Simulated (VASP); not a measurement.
The system is Co.

```
CELL_PARAMETERS angstrom
2.47200 0.00000 0.00000
-1.23600 2.14081 0.00000
0.00000 0.00000 4.02114
ATOMIC_POSITIONS crystal
Co 0.66667 0.33333 0.75000
Co 0.33333 0.66667 0.25000
```

Base run:

| Property | Result |
| --- | --- |
| Program | VASP 6.6.1 |
| Functional | PBE |
| Potentials or basis | VASP PAW PBE potentials, release 64 (Co_sv) |
| Cutoff | 690 eV |
| k mesh | 12 × 12 × 7 |
| Occupations | gaussian, width 0.024 eV |
| Spin | collinear spin, ferromagnetic start |
| Starting moments | [2.0, 2.0] μB |

Its results: pressure 3.3 GPa; net moment 3.21 μB per cell; site moments Co +1.68 μB.

**Question.** The run is repeated on the same cell with these changes: k mesh from 12 × 12 × 7 to 10 × 10 × 6; occupations from gaussian, width 0.024 eV to methfessel-paxton, width 0.005 eV. What comes out?

**Answer.** Pressure 4.2 GPa; net moment 3.32 μB per cell; site moments Co +1.72 μB.

Caveats: the cell stands under pressure.

Time and hardware: of two timed runs behind this (PBE single point; inputs of 2 atoms), the shorter took 2.8 min of wall time and the longer 3.7 min, on one MPI rank of AMD EPYC 7R43 (Zen 3). Launch command: `mpirun -np 1 vasp_std > vasp.out`. The hosts were shared with other jobs.
